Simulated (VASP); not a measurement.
Wanted: the native input for a VASP 6.6.1 run.

```
Task                   : single point
Functional             : PBE
Potentials or basis    : VASP PAW PBE potentials, release 64 (Ru_pv)
Cutoff                 : 520 eV
k mesh                 : 24 × 24 × 14
Occupations            : gaussian, width 0.15 eV
Spin                   : no spin polarisation
Dipole correction      : no
Further INCAR settings : ALGO = Fast; EDIFF = 1e-06; NBANDS = 21
```

The structure of Ru lies in POSCAR:

```
Ru
1.0
    2.7200250909      0.0000000000      0.0000000000
   -1.3600125454      2.3556108276      0.0000000000
    0.0000000000      0.0000000000      4.2967694965
Ru
2
Direct
    0.3333333333      0.6666666667      0.2674549740
    0.6666666667      0.3333333333      0.7325450260
```

This cell differs from its parent crystal: atoms displaced along a vibrational mode.

The input as run:

INCAR

```
  ALGO = Fast
  EDIFF = 1E-6
  ENCUT = 520
  GGA = PE
  ISIF = 2
  ISMEAR = 0
  LASPH = T
  LCHARG = F
  LREAL = F
  LWAVE = F
  NBANDS = 21
  NELM = 60
  PREC = Accurate
  SIGMA = 0.15
```

KPOINTS

```
k-points
0
Gamma
  24 24 14
```

Potentials or basis: VASP PAW PBE potentials, release 64 (Ru_pv).

Command:

```sh
$ cat potpaw_PBE.64/Ru_pv/POTCAR > POTCAR
$ mpirun -np 1 vasp_std > vasp.out
```

Results of the run:

- Pressure: 4.0 GPa
- Largest force: 1.874 eV/Å
- Band gap on the k mesh: zero (bands 14 and 15 overlap by 2.78 eV)

Caveat: the cell differs from its parent crystal (atoms displaced along a vibrational mode); the cell stands under pressure; forces of over 1 eV/Å act on the atoms, so gaps and moduli don't describe the material at rest.

Run time: 7.2 min on 1 thread of Oxide Virtual Turin-like Processor, on a shared host, peak memory 0.39 GiB.
